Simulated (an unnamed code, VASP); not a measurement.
**One calculation of AlN, two programs**

The input INCAR:

```
SYSTEM = AlN
ALGO = Normal
EDIFF = 1E-7
EDIFFG = -0.08
ENCUT = 600
GGA = PE
GGA_COMPAT = .FALSE.
IBRION = 2
ISIF = 3
ISMEAR = 0
LASPH = .TRUE.
LCHARG = .FALSE.
LREAL = .FALSE.
LWAVE = .FALSE.
NELM = 120
NELMIN = 4
NSW = 36
PREC = Accurate
SIGMA = 0.15
```

KPOINTS

```
k-points
0
G
  5 5 5
  0 0 0
```

The input POSCAR:

```
AlN
1.0
    0.0000000000      2.3228568200      2.3228568200
    2.3228568200      0.0000000000      2.3228568200
    2.3228568200      2.3228568200      0.0000000000
Al N
1 1
Direct
    0.5000000000      0.5000000000      0.5000000000
    0.0000000000      0.0000000000      0.0000000000
```

Input for the unnamed code:

```yaml
crystal:
  lattice:
    - [0.0, 2.32285682, 2.32285682]
    - [2.32285682, 0.0, 2.32285682]
    - [2.32285682, 2.32285682, 0.0]
  atoms:
    - { symbol: Al, position: [0.5, 0.5, 0.5] }
    - { symbol: "N", position: [0.0, 0.0, 0.0] }
basis:
  ecutwfc: 420
kpoints:
  mp_grid: { grid: [5, 5, 5] }
hamiltonian:
  xc: pbe
scf:
  occupations: { method: gaussian, width: 0.15 }
  lower_state_search: "off"
output:
  forces: true
  stress: true
  eigenvalues: true
relax:
  adjacent_minimum: "off"
  f_tol: 0.08
  max_steps: 16
  cell: { stress_tol: 0.8 }
```

Change from the starting cell: species swapped into the KCl type (Fm-3m, No. 225).

Alike in both runs: task relaxation of cell and atoms; functional PBE; k mesh 5 × 5 × 5; occupations gaussian, width 0.15 eV; no spin polarisation.

|  | VASP | unnamed code |
| --- | --- | --- |
| version | VASP 6.6.1 | unnamed code |
| potentials or method | VASP PAW PBE potentials, release 64 (Al, N), cutoff 600 eV | scalar-relativistic, plane waves, PAW |
| valence electrons in the cell | 8 | 8 |

The unnamed code gave:

| Item | Value |
| --- | --- |
| gap on the k mesh at the Fermi level, each at its own relaxed structure (eV) | 5.03 |
| relaxed volume (Å³/atom) | 8.44 |
| relaxed cell length with the largest relative difference (Å) | 2.879 |

Estimate VASP's values.

gap on the k mesh at the Fermi level, each at its own relaxed structure (eV): 5.00; relaxed volume (Å³/atom): 8.44; relaxed cell length with the largest relative difference (Å): 2.880.

The k mesh is coarse, so the values compare programs but aren't converged. Noted on VASP's run: the volume moved by over 15 %.

Run times:

- unnamed code: 2.5 s of wall time on 1 thread of an Arm Neoverse V1, started by `dft run input.yaml --threads 1 --pin off --max-ram 2560MiB --backend cpu --events-out ev --progress --plain --runs-dir out`.

Each run was timed once on a host shared with other jobs, which can slow it. The unnamed code's time covers its whole relaxation, of 6 steps. The unnamed code was a development build.
